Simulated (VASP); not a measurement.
Wanted: the native input for a VASP 6.6.1 run.

```
Task                   : single point
Functional             : PBE
Potentials or basis    : VASP PAW PBE potentials, release 64 (H, Si, Cl)
Cutoff                 : 400 eV
k mesh                 : 2 × 2 × 1
Occupations            : fermi-dirac, width 0.05 eV
Spin                   : no spin polarisation
Dipole correction      : no
Further INCAR settings : ALGO = Normal; EDIFF = 1e-06; NBANDS = 70; NELMDL = -8
```

The structure of Si17H6Cl4 lies in POSCAR:

```
Si17H6Cl4
1.0
    7.6791800000      0.0000000000      0.0000000000
    3.8395900000      6.6503650000      0.0000000000
    0.0000000000      0.0000000000     21.8687650000
H Si Cl
6 17 4
Direct
    0.1666668792      0.1666675438      0.0457273193
    0.6666681814      0.1666675438      0.0457273193
    0.1666662146      0.6666701752      0.0457273193
    0.6666675168      0.6666701752      0.0457273193
    0.0021330818      0.4956570053      0.3642775438
    0.5022866216      0.4957171524      0.3646570805
    0.1666668792      0.1666675438      0.1143182983
    0.6666681814      0.1666675438      0.1143182983
    0.1666662146      0.6666701752      0.1143182983
    0.6666675168      0.6666701752      0.1143182983
   -0.1668289192      0.3336057495      0.1498575708
    0.3332169536      0.3336207862      0.1498621436
   -0.1671493850      0.8343000723      0.1502553985
    0.3328819907      0.8342399252      0.1502416803
   -0.1664093644      0.3326885066      0.2577557535
    0.3337557229      0.3326734698      0.2577694717
   -0.1663619692      0.8327512851      0.2595299735
    0.3336939763      0.8326159542      0.2595071098
    0.0002701220     -0.0004360663      0.2871035470
    0.5001877871     -0.0004511031      0.2871126925
    0.0008714680      0.4982583663      0.2933087442
    0.5008837779      0.4982884398      0.2935328081
    0.0071507238      0.5035663456      0.5289599115
   -0.2727990262      0.7106677603      0.4978424708
    0.0798911680      0.2238523750      0.4978333253
    0.2139431738      0.5765698574      0.4978653344
    0.0070665468      0.5036565662      0.6225591614
```

These files were run (other wordings do the same):

INCAR

```
SYSTEM = Si17H6Cl4
PREC = Accurate
ENCUT = 400
EDIFF = 1E-6
ISMEAR = -1
SIGMA = 0.05
LREAL = .False.
LASPH = .True.
NELM = 120
ALGO = Normal
ISIF = 2
LWAVE = .False.
LCHARG = .False.
GGA = PE
NBANDS = 70
GGA_COMPAT = .False.
NELMDL = -8
```

KPOINTS

```
regular mesh
0
Gamma
  2 2 1
  0 0 0
```

Potentials or basis: VASP PAW PBE potentials, release 64 (H, Si, Cl).

The run is started by

```sh
$ cat potpaw_PBE.64/H/POTCAR potpaw_PBE.64/Si/POTCAR potpaw_PBE.64/Cl/POTCAR > POTCAR
$ mpirun -np 1 vasp_std > vasp.out
```

It gave:

* Largest force: 0.781 eV/Å
* Band gap on the k mesh: zero (bands 51 and 52 overlap by 0.06 eV)

Caveat: the k points lie up to 0.47 Å⁻¹ apart.

It took 19 min on 1 thread of Intel Xeon 8259CL (shared host), peak memory 0.8 GiB.
